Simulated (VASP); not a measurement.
W:

```
W
1.0
    -1.58240    1.58240    1.58240
     1.58240   -1.58240    1.58240
     1.58240    1.58240   -1.58240
W
1
Direct
  0.00000 0.00000 0.00000
```

Base run:

```yaml
Program: VASP 6.6.1
Functional: PBE
Potentials_or_basis: VASP PAW PBE potentials, release 64 (W_sv)
Cutoff: 500 eV
k_mesh: 8 × 8 × 8
Occupations: gaussian, width 0.1 eV
Spin: no spin polarisation
```

Its results: band gap on the k mesh zero (bands 7 and 8 overlap by 6.40 eV); pressure 6.6 GPa.

**Question.** The run is repeated on the same cell with these changes: k mesh from 8 × 8 × 8 to 6 × 6 × 6. What comes out?

**Answer.** Band gap on the k mesh zero (bands 7 and 8 overlap by 6.41 eV); pressure 4.3 GPa.

Caveats: some runs use coarse meshes; spin-orbit coupling is left out, which moves the levels of the heavy elements; the cell stands under pressure (at least some runs).

Of two timed runs behind this (PBE single point), the shorter took 4.1 s of wall time and the longer 5.7 s, on one MPI rank of Intel Xeon 8481C. Launch command: `mpirun -np 1 vasp_std > vasp.out`. The hosts were shared, so the times are rough.
